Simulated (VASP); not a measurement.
# CsCdCl3 in VASP: single point with PBE

Aim: the single point of CsCdCl3 with PBE.

Everything below comes from runs of VASP 6.6.1. Logs are shortened: lines on timing, memory, paths and dates and some standing lists are left out, and cuts for length are marked.

## 1. The cell of the first run

The cell holds a disordered packing, 10 atoms: a = 7.610 Å, b = 5.799 Å, c = 6.779 Å, α = 98.35°, β = 86.75°, γ = 84.86°.

## 2. Single point, PBE

Contents of INCAR:

```
  PREC = Accurate
  ENCUT = 520
  EDIFF = 1E-6
  ISMEAR = -1
  SIGMA = 0.1
  LREAL = False
  LASPH = True
  NELM = 80
  ALGO = Normal
  ISIF = 2
  LWAVE = False
  LCHARG = True
  GGA = PE
  LELF = True
  LVHAR = True
  NBANDS = 53
```

Contents of KPOINTS:

```
Automatic mesh
0
Gamma
  3 3 3
  0 0.5 0
```

Contents of POSCAR:

```
CsCdCl3
1.0
    7.5395230000      0.1896880000      1.0149020000
    0.3493900000      5.7844150000      0.2202980000
   -0.4770200000     -1.2112520000      6.6524900000
Cs Cd Cl
2 2 6
Direct
    0.2347820000      0.7443390000      0.8879900000
    0.7720760000      0.8815470000      0.5897270000
    0.0771920000      0.3086170000      0.1792170000
    0.4583130000      0.0726260000      0.2557090000
    0.6191110000      0.4125010000      0.8857300000
    0.8149120000      0.6298230000      0.1053030000
    0.7966560000      0.0536740000      0.0876270000
    0.9282050000      0.3898950000      0.7657920000
    0.5181030000      0.4127030000      0.5466100000
    0.1985710000      0.2627340000      0.5454230000
```

Potentials or basis: VASP PAW PBE potentials, release 64 (Cs_sv, Cd, Cl).

The run is started by

```bash
cat potpaw_PBE.64/Cs_sv/POTCAR potpaw_PBE.64/Cd/POTCAR potpaw_PBE.64/Cl/POTCAR > POTCAR
mpirun -np 1 vasp_std > vasp.out
```

OUTCAR:

```text
PREC = Accurate
   ENCUT = 520
   EDIFF = 1E-6
   ISMEAR = -1
   LREAL = False
   LASPH = True
   NELM = 80
   ISIF = 2
   GGA = PE

 ion  position               nearest neighbor table
   1  0.235  0.744  0.888-
   2  0.772  0.882  0.590-
   3  0.077  0.309  0.179-   6 2.72  10 2.74   7 2.75   8 3.16   4 3.20
   4  0.458  0.073  0.256-   9 2.67  10 2.74   7 2.74   3 3.20
   5  0.619  0.413  0.886-   8 2.43   6 2.46   9 2.47
   6  0.815  0.630  0.105-   5 2.46   7 2.47   8 2.57   3 2.72
   7  0.797  0.054  0.088-   6 2.47   4 2.74   3 2.75
   8  0.928  0.390  0.766-   5 2.43  10 2.46   6 2.57   3 3.16
   9  0.518  0.413  0.547-   5 2.47  10 2.65   4 2.67
  10  0.199  0.263  0.545-   8 2.46   9 2.65   3 2.74   4 2.74

  LATTYP: Found a triclinic cell.
 ALAT       =     5.7991431672
 B/A-ratio  =     1.6449242328
 C/A-ratio  =     1.3122437313
 COS(alpha) =     0.0141845990
 COS(beta)  =     0.0896209810
 COS(gamma) =     0.7111055951

  Lattice vectors:

 A1 = (  -0.3493900000,  -5.7844150000,  -0.2202980000)
 A2 = (  -0.8264100000,  -6.9956670000,   6.4321920000)
 A3 = (  -7.5395230000,  -0.1896880000,  -1.0149020000)

Analysis of symmetry for initial positions (statically):
=====================================================================
 Subroutine PRICEL returns:
 Original cell was already a primitive cell.

 Routine SETGRP: Setting up the symmetry group for a
 triclinic supercell.

 Subroutine GETGRP returns: Found  1 space group operations
 (whereof  1 operations were pure point group operations)
 out of a pool of  2 trial point group operations.

The static configuration has the point symmetry C_1 .

Analysis of symmetry for dynamics (positions and initial velocities):
=====================================================================
 Subroutine PRICEL returns:
 Original cell was already a primitive cell.

 Routine SETGRP: Setting up the symmetry group for a
 triclinic supercell.

 Subroutine GETGRP returns: Found  1 space group operations
 (whereof  1 operations were pure point group operations)
 out of a pool of  2 trial point group operations.

The dynamic configuration has the point symmetry C_1 .

[... 105 lines left out ...]
   EDIFFG = 0.1E-04   stopping-criterion for IOM
   NSW    =      0    number of steps for IOM
   IBRION =     -1    ionic relax: 0-MD 1-quasi-New 2-CG
   NFREE  =      0    steps in history (QN), initial steepest desc. (CG)
   ISIF   =      2    stress and relaxation
   ISYM   =      2    0-nonsym 1-usesym 2-fastsym
   POTIM  = 0.5000    time-step for ionic-motion
   TEBEG  =    0.0;   TEEND  =   0.0 temperature during run
   PSTRESS=    0.0 pullay stress
   NELECT =      84.0000    total number of electrons
   NUPDOWN=      -1.0000    fix difference up-down
   EMIN   =  10.00;   EMAX   =-10.00  energy-range for DOS
   EFERMI =   0.00;   METHOD = LEGACY
   ISMEAR =    -1;   SIGMA  =   0.10  broadening in eV -4-tet -1-fermi 0-gaus
   EFERMI_NEDOS =   21; number of points for ismear=-14 and -15
   IALGO  =     38    algorithm
   IMIX   =      4    mixing-type and parameters
     AMIX     =   0.40;   BMIX     =  1.00
     AMIX_MAG =   1.60;   BMIX_MAG =  1.00
  volume/ion in A,a.u.               =      29.40       198.43
  Fermi-wavevector in a.u.,A,eV,Ry     =   1.078189  2.037482 15.816661  1.162492
  Thomas-Fermi vector in A             =   2.214121
   LORBIT       =      0    0 simple, 1 ext, 2 COOP (PROOUT), +10 PAW based schemes
   GGA     = PE    functional components
   LHFCALC =     F    Hartree Fock is set to
   AEXX    =    0.0000 exact exchange contribution
   IVDW    =     0    specifies the selected vdW correction
   LEPSILON=     F    determine dielectric tensor
   LRPA    =     F    only Hartree local field effects (RPA)
 non-spin polarized calculation
  energy-cutoff  :      520.00
  volume of cell :      294.05
 maximum number of plane-waves:      7940
 NGX is ok and might be reduce to    60

 number of electron      84.0000000 magnetization

 Free energy of the ion-electron system (eV)
  ---------------------------------------------------
  ext. energy  EPLUGINS =         0.00000000
  ---------------------------------------------------
  free energy    TOTEN  =       -17.52853854 eV

  energy without entropy =      -17.28454130  energy(sigma->0) =      -17.40653992

 E-fermi :   2.2923     XC(G=0):  -8.4363

 val. band max:        2.2897476341   @ k =   0.0000   0.1667  -0.0000
 cond. band min:       2.3035294601   @ k =   0.3333   0.1667   0.3333
 fundamental gap:      0.0137818261
 Fermi energy:         2.2922632328

 k-point     1 :       0.0000    0.1667   -0.0000
  band No.  band energies     occupation
      1     -19.6011      2.00000
      2     -19.2630      2.00000
      3     -14.7396      2.00000
      4     -13.8244      2.00000
      5     -13.2876      2.00000
      6     -13.0416      2.00000
[... 773 lines left out ...]
     52       7.6056      0.00000
     53       7.8205      0.00000

------------------------ aborting loop because EDIFF is reached ----------------------------------------

  FORCE on cell =-STRESS in cart. coord.  units (eV):
  Direction    XX          YY          ZZ          XY          YZ          ZX
  --------------------------------------------------------------------------------------
  -------------------------------------------------------------------------------------
  Total       15.1750006     13.5905019     17.6285600      2.4709933      3.3652767      0.0072429
  in kB       82.6837863     74.0503533     96.0524568     13.4636624     18.3363299      0.0394641
  external PRESSURE =      84.2621988 kB  Pullay stress =       0.0000000 kB

 VOLUME and BASIS-vectors are now :
 -----------------------------------------------------------------------------
  energy-cutoff  :      520.00
  volume of cell :      294.05
      direct lattice vectors                 reciprocal lattice vectors
     7.539523000  0.189688000  1.014902000     0.131772825 -0.008261903  0.007944548
     0.349390000  5.784415000  0.220298000    -0.008472071  0.172218980  0.030749274
    -0.477020000 -1.211252000  6.652490000    -0.019822671 -0.004442618  0.148089371

 POSITION                                       TOTAL-FORCE (eV/Angst)
 -----------------------------------------------------------------------------------
      1.60662      3.27452      6.30960        -0.064164     -0.096965     -0.460388
      5.84778      4.53138      4.90094         0.029191     -0.009245      0.036204
      0.60433      1.58273      1.33857        -0.182291     -0.109042     -0.136707
      3.35886      0.19731      2.18224        -0.047303      0.892237     -0.404027
      4.38941      1.43067      6.61152        -2.564835     -0.367208      0.723711
      6.31387      3.67019      1.66633         0.573737     -1.176291      3.060541
      5.98336      0.35545      1.40329         0.334482      1.740601      0.820506
      6.76915      1.50382      6.12235         1.674251     -0.538196     -1.676119
      3.78970      1.82344      4.25306         1.408881      0.749128     -1.459566
      1.32875      0.89678      3.88783        -1.161949     -1.085019     -0.504156
 -----------------------------------------------------------------------------------
    total drift:                               -0.000364     -0.000579      0.000395

  FREE ENERGIE OF THE ION-ELECTRON SYSTEM (eV)
  ---------------------------------------------------
  free  energy   TOTEN  =       -17.5285385426 eV

  energy  without entropy=      -17.2845412996  energy(sigma->0) =      -17.40653992
```

OSZICAR:

```text
N       E                     dE             d eps       ncg     rms          rms(c)
DAV:   1     0.647936627117E+03    0.64794E+03   -0.38191E+04  1484   0.140E+03
DAV:   2     0.429984792241E+02   -0.60494E+03   -0.58458E+03  1855   0.299E+02
DAV:   3    -0.193219605186E+02   -0.62320E+02   -0.61548E+02  1720   0.975E+01
DAV:   4    -0.205132756794E+02   -0.11913E+01   -0.11886E+01  1768   0.144E+01
DAV:   5    -0.205375165144E+02   -0.24241E-01   -0.24237E-01  1775   0.197E+00    0.202E+01
DAV:   6    -0.178977361264E+02    0.26398E+01   -0.28496E+01  2102   0.216E+01    0.131E+01
DAV:   7    -0.176352235059E+02    0.26251E+00   -0.56705E+00  1770   0.855E+00    0.732E+00
DAV:   8    -0.175924942521E+02    0.42729E-01   -0.19537E+00  1795   0.410E+00    0.336E+00
DAV:   9    -0.175278486751E+02    0.64646E-01   -0.71108E-01  1851   0.259E+00    0.107E+00
DAV:  10    -0.175256784028E+02    0.21703E-02   -0.88053E-02  1624   0.105E+00    0.485E-01
DAV:  11    -0.175266504495E+02   -0.97205E-03   -0.90812E-03  1632   0.367E-01    0.279E-01
DAV:  12    -0.175276330704E+02   -0.98262E-03   -0.15326E-03  1622   0.184E-01    0.139E-01
DAV:  13    -0.175283291136E+02   -0.69604E-03   -0.64924E-04  1619   0.106E-01    0.382E-02
DAV:  14    -0.175284725090E+02   -0.14340E-03   -0.13843E-04  1675   0.523E-02    0.242E-02
DAV:  15    -0.175285150793E+02   -0.42570E-04   -0.40158E-05  1619   0.264E-02    0.989E-03
DAV:  16    -0.175285343939E+02   -0.19315E-04   -0.18405E-05  1614   0.164E-02    0.497E-03
DAV:  17    -0.175285379947E+02   -0.36008E-05   -0.41859E-06  1408   0.775E-03    0.262E-03
DAV:  18    -0.175285385426E+02   -0.54790E-06   -0.67425E-07  1094   0.354E-03
   1 F= -.17528539E+02 E0= -.17406540E+02  d E =-.243997E+00
```

It took 5.4 min on 1 thread of Intel Xeon 8481C, shared host; peak memory 0.47 GiB.

What came out:

```
Free energy            : -17.5285 eV
Pressure               : 8.4 GPa
Largest force          : 3.329 eV/Å
Band gap on the k mesh : zero (bands 42 and 43 overlap by 0.05 eV)
```

Forces on the atoms (eV/Å):
```
Cs  -0.064 -0.097 -0.460
Cs   0.029 -0.009  0.036
Cd  -0.182 -0.109 -0.137
Cd  -0.047  0.892 -0.404
Cl  -2.565 -0.367  0.724
Cl   0.574 -1.176  3.061
Cl   0.334  1.741  0.821
Cl   1.674 -0.538 -1.676
Cl   1.409  0.749 -1.460
Cl  -1.162 -1.085 -0.504
```

Stress tensor (GPa, compression positive):
```
8.27 1.35 0.00
1.35 7.41 1.83
0.00 1.83 9.61
```

Caveat: the k points lie up to 0.37 Å⁻¹ apart; spin-orbit coupling is left out, which moves the levels of the heavy elements.
